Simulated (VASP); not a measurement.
Input of a VASP 6.6.1 run:

File INCAR:

```
ALGO = Normal
EDIFF = 1E-6
ENCUT = 600
GGA = PE
GGA_COMPAT = F
ISIF = 2
ISMEAR = 0
LASPH = T
LCHARG = F
LREAL = F
LWAVE = F
NBANDS = 10
NELM = 120
PREC = Accurate
SIGMA = 0.1
```

Contents of KPOINTS:

```
k-points
0
Gamma
  6 6 8
```

File POSCAR:

```
Os
1.0
    2.6636640248      0.0000000000      0.0000000000
    0.0000000000      2.6636640248      0.0000000000
    0.0000000000      0.0000000000      2.3965694536
Os
1
Direct
    0.0000000000      0.0000000000      0.0000000000
```

Potentials or basis: VASP PAW PBE potentials, release 64 (Os).

Command:

```sh
$ cat potpaw_PBE.64/Os/POTCAR > POTCAR
$ mpirun -np 1 vasp_std > vasp.out
```

Question: Predict the pressure.

Answer: -0.6 GPa.

Question: Estimate the band gap on the k mesh.

Answer: Zero (bands 4 and 5 overlap by 4.89 eV).

Stress tensor (GPa, compression positive):
```
-0.06  0.00  0.00
 0.00 -0.06  0.00
 0.00  0.00 -1.59
```

Caveat: the k points lie up to 0.39 Å⁻¹ apart, too coarse for converged energies and pressures of a metal; spin-orbit coupling is left out, which moves the levels of the heavy elements.

The PBE single point behind this took 6.3 s of wall time on one MPI rank of Intel Xeon (Emerald Rapids). The host was shared, so the time is rough.
